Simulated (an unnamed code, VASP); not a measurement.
## TlBr in VASP and in the unnamed code

```
Tl Br
1.0
     3.89875    0.00000    0.00000
     0.00000    3.89875    0.00000
     0.00000    0.00000    3.89875
Tl Br
1 1
Direct
  0.00000 0.00000 0.00000
  0.50000 0.50000 0.50000
```

Change from the starting cell: volume scaled by 0.94.

Alike in both runs: task single point; functional PBEsol; k mesh 7 × 7 × 7; occupations fermi-dirac, width 0.05 eV; no spin polarisation.

|  | VASP | unnamed code |
| --- | --- | --- |
| version | VASP 6.6.1 | unnamed code |
| potentials or method | VASP PAW PBE potentials, release 64 (Tl_d, Br), cutoff 500 eV | all-electron LAPW, scalar-relativistic |

VASP gave:

- gap on the k mesh at the Fermi level (eV): 2.11
- least direct gap on the mesh (eV): 2.11
- pressure (GPa): 0.3

**Question.** Which values does the unnamed code return?

**Answer.** gap on the k mesh at the Fermi level (eV): 2.10; least direct gap on the mesh (eV): 2.10; pressure (GPa): 0.3.

VASP's potentials were made for PBE, not for PBEsol. The unnamed code ran all-electron here, and VASP with PAW potentials.

Spin-orbit coupling is off throughout.

How long it took:

|  | VASP | unnamed code |
| --- | --- | --- |
| wall time | not given | 6.1 s |
| run on | 1 core | 1 thread |
| processor | Intel Xeon 8259CL | Arm Neoverse V2 |
| launch command | `mpirun -np 1 vasp_std > vasp.out` | `dft run input.yaml --threads 1 --pin off --max-ram 3072MiB --backend cpu --events-out ev --progress --plain --runs-dir out` |

Each time is that of a single run on a host shared with other jobs, which can slow it. A run may also have computed things that aren't shown. The unnamed code was a development build. These times show the scale of the cost.
